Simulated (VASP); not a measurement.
Here is a VASP 6.6.1 calculation.

File INCAR:

```
  PREC = Accurate
  ENCUT = 520
  EDIFF = 1E-7
  ISMEAR = 0
  SIGMA = 0.05
  LREAL = Auto
  LASPH = T
  NELM = 100
  ALGO = Normal
  ISIF = 2
  LWAVE = F
  LCHARG = F
  GGA = PS
  NBANDS = 113
```

KPOINTS

```
Automatic mesh
0
Gamma
  4 4 1
```

POSCAR

```
Zn16O
1.0
    5.3200000000      0.0000000000      0.0000000000
    2.6600000000      4.6072550000      0.0000000000
    0.0000000000      0.0000000000     20.4054400000
Zn O
16 1
Direct
   -0.1666667028      0.3333334057      0.0490064904
    0.3333332972      0.3333334057      0.0490064904
   -0.1666666486      0.8333332972      0.0490064904
    0.3333333514      0.8333332972      0.0490064904
    0.0027896490     -0.0055740349      0.1690925067
    0.5030679823     -0.0070408519      0.1658242116
    0.0015331204      0.4945732329      0.1654736188
    0.5033279087      0.4948250097      0.1660082311
   -0.1648949125      0.3301473437      0.2782190926
    0.3345610360      0.3288617626      0.2771231593
   -0.1671804260      0.8220131076      0.2778169449
    0.3446978841      0.8223677656      0.2790852341
    0.0112033656     -0.0222868064      0.3836897416
    0.5024467762     -0.0019946801      0.4020714574
    0.0409139656      0.4613829710      0.4094906554
    0.5007624243      0.4644743996      0.4015598291
    0.6738731861      0.6435152819      0.4503878378
```

Potentials or basis: VASP PAW PBE potentials, release 64 (Zn, O).

The run is started by

```console
$ cat potpaw_PBE.64/Zn/POTCAR potpaw_PBE.64/O/POTCAR > POTCAR
$ mpirun -np 1 vasp_std > vasp.out
```

(1) Estimate the largest force.

(2) Estimate the band gap on the k mesh.

## Answers

(1) 0.131 eV/Å.

(2) zero (bands 99 and 100 overlap by 1.05 eV).

Caveat: there is no dipole correction, which matters where the two faces differ; the PAW data sets were made with another functional, which shifts forces and pressure a little.

The PBEsol single point behind this (17 atoms in its input) needed 51 min of wall time on one MPI rank of Intel Xeon 8259CL. The host was shared with other jobs, which can slow a run.
